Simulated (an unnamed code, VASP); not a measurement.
## Two plane-wave programs on CoMo

The input INCAR:

```
PREC = Accurate
ENCUT = 520
EDIFF = 1E-7
ISMEAR = -1
SIGMA = 0.05
LREAL = F
LASPH = T
NELM = 150
ALGO = Normal
ISIF = 2
LWAVE = F
LCHARG = F
ISPIN = 2
MAGMOM = 2 0
LORBIT = 11
LMAXMIX = 4
NBANDS = 22
```

Contents of KPOINTS:

```
regular mesh
0
Gamma
  14 14 8
```

The input POSCAR:

```
CoMo
1.0
    2.6949279053      0.0000000000      0.0000000000
   -1.3474639526      2.3338760273      0.0000000000
    0.0000000000      0.0000000000      4.1836180000
Co Mo
1 1
Direct
    0.6666666667      0.3333333333      0.5000000000
    0.3333333333      0.6666666667      0.0000000000
```

Input for the unnamed code:

```yaml
crystal:
  lattice:
    - [2.6949279053, 0.0, 0.0]
    - [-1.3474639526, 2.3338760273, 0.0]
    - [0.0, 0.0, 4.183618]
  atoms:
    - { symbol: Co, position: [0.6666666667, 0.3333333333, 0.5], spin: 2.0 }
    - { symbol: Mo, position: [0.3333333333, 0.6666666667, 0.0] }
magnetization:
  spin_polarized: true
kpoints:
  mp_grid: { grid: [14, 14, 8] }
scf:
  occupations: { method: fermi_dirac, width: 0.05 }
hamiltonian:
  xc: lda
  pseudopotentials: { kind: paw }
output:
  forces: true
  stress: true
  eigenvalues: true
  populations: true
```

Alike in both runs: task single point; functional LDA; k mesh 14 × 14 × 8; occupations fermi-dirac, width 0.05 eV; collinear spin.

|  | VASP | unnamed code |
| --- | --- | --- |
| version | VASP 6.6.1 | unnamed code |
| potentials or method | VASP PAW LDA potentials, release 64 (Co, Mo_sv) | PAW with the unnamed code's default frozen-core files, scalar-relativistic |
| plane-wave cutoff (eV) | 520 | 420 |
| valence electrons in the cell | 23 | 31 |

|  | VASP | unnamed code | unnamed code less VASP |
| --- | --- | --- | --- |
| pressure (GPa) | -12.6 | -13.1 | -0.42 |
| traceless stress, the component that is largest in VASP (GPa) | -0.66 | -0.05 | +0.605 |
| net moment per atom (μB) | 0.16 | 0.20 | +0.038 |
| size of the moment on the site where the two differ most (μB) | 0.34 | 0.44 | +0.097 |

LDA's correlation is that of Perdew and Zunger in VASP and of Perdew and Wang (1992) in the unnamed code. Site moments also hang on the region over which each program counts them. VASP's potentials hold 23 valence electrons a cell and the unnamed code's 31, so a difference there can come from the potentials and not from the codes.

Run times:

- unnamed code: 16 s of wall time on 1 thread of an Intel Xeon 6975P-C (Granite Rapids), started by `dft run input.yaml --threads 1 --pin off --max-ram 3072MiB --backend cpu --events-out ev --progress --plain --runs-dir out`.

Each time is that of a single run on a shared host, so it is rough. A run may also have computed things that aren't shown. The unnamed code was a development build. These times show the scale of the cost.
